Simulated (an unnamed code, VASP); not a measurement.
**One calculation of AlN, two programs**

```
CELL_PARAMETERS angstrom
-1.63784 2.83682 0.00000
0.00000 0.00000 4.10063
4.91352 2.83682 0.00000
ATOMIC_POSITIONS crystal
Al 0.47229 0.75000 0.10696
Al 0.00000 0.75000 0.66667
Al 0.00000 0.25000 0.33333
Al 0.50000 0.25000 0.83333
N 0.50000 0.25000 0.16667
N 0.00000 0.25000 0.66667
N 0.00000 0.75000 0.33333
N 0.50000 0.75000 0.83333
```

Alike in both runs: task single point; functional LDA; k mesh 8 × 6 × 4; occupations gaussian, width 0.05 eV; no spin polarisation.

|  | VASP | unnamed code |
| --- | --- | --- |
| version | VASP 6.6.1 | unnamed code |
| potentials or method | VASP PAW LDA potentials, release 64 (Al, N) | scalar-relativistic, plane waves, PAW |
| plane-wave cutoff (eV) | 520 | 420 |
| valence electrons in the cell | 32 | 32 |

|  | VASP | unnamed code | unnamed code less VASP |
| --- | --- | --- | --- |
| gap on the k mesh at the Fermi level (eV) | 2.93 | 2.92 | -0.004 |
| least direct gap on the mesh (eV) | 2.93 | 2.92 | -0.004 |
| pressure (GPa) | 8.3 | 7.5 | -0.81 |
| traceless stress, the component that is largest in VASP (GPa) | 12.84 | 12.44 | -0.399 |
| rms of the force components (eV/Å) | 3.423 | 3.373 | -0.0502 |

The unnamed code warns that its potentials were made for another functional, while VASP's fit it. LDA's correlation is that of Perdew and Zunger in VASP and of Perdew and Wang (1992) in the unnamed code. Atom by atom the forces differ by 0.053 eV/Å (rms over components).

How long it took:

|  | VASP | unnamed code |
| --- | --- | --- |
| wall time | not given | 11 s |
| run on | 1 core | 2 threads |
| processor | AMD EPYC 9R45 (Zen 5) | Arm Neoverse N1 |
| launch command | `mpirun -np 1 vasp_std > vasp.out` | `dft run input.yaml --threads 2 --pin off --max-ram 4096MiB --backend cpu --events-out ev --progress --plain --runs-dir out` |

Each run was timed once on a host shared with other jobs, which can slow it. A time includes anything else that the run computed. The unnamed code was a development build. These times show the scale of the cost.
